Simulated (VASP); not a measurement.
InSe: single point with PBE+D3(BJ)

System: InSe, a slab with vacuum.

```xyz
8
Lattice="4.0266 0.0000 0.0000 -2.0133 3.4871 0.0000 0.0000 0.0000 28.2707" Properties=species:S:1:pos:R:3 pbc="T T T"
Se    0.0000    0.0000    4.5000
Se    0.0000    0.0000    9.8854
Se    2.0133    1.1624   13.2954
Se    2.0133    1.1624   18.6807
In    2.0133    1.1624    5.7954
In    2.0133    1.1624    8.5899
In    0.0000    0.0000   14.5908
In    0.0000    0.0000   17.3853
```

This cell differs from its parent crystal: layers slid over each other.

```json
{"Program": "VASP 6.6.1", "Task": "single point", "Functional": "PBE", "Dispersion": "D3(BJ)", "Potentials or basis": "VASP PAW PBE potentials, release 64 (Se, In_d)", "Cutoff": "520 eV", "k mesh": "9 × 9 × 1", "Occupations": "gaussian, width 0.05 eV", "Spin": "no spin polarisation"}
```

The largest force is 0.067 eV/Å. The band gap on the k mesh is 1.20 eV (least direct gap 1.24 eV) and the dispersion energy per atom is -0.251 eV.

Forces on the atoms (eV/Å):
```
Se   0.000  0.000 -0.012
Se   0.000  0.000  0.067
Se   0.000  0.000 -0.067
Se   0.000  0.000  0.012
In   0.000  0.000  0.014
In   0.000  0.000  0.028
In   0.000  0.000 -0.028
In   0.000  0.000 -0.014
```

Levels at points of the mesh, in eV from the valence-band top:
| k point | band 34 | band 35 | band 36 | band 37 | band 38 | band 39 | band 40 | band 41 | band 42 | band 43 |
| --- | --- | --- | --- | --- | --- | --- | --- | --- | --- | --- |
| (0.00, 0.00, 0.00) | -0.64 | -0.61 | -0.60 | -0.60 | -0.04 | 1.20 | 1.72 | 2.60 | 2.63 | 4.81 |

Wall time 5.4 min on 1 thread of Intel(R) Xeon(R) Platinum 8559C (Emerald Rapids), with other jobs on the host, peak memory 0.51 GiB.

Caveat: the cell differs from its parent crystal (layers slid over each other); spin-orbit coupling is left out, which moves the levels of the heavy elements.
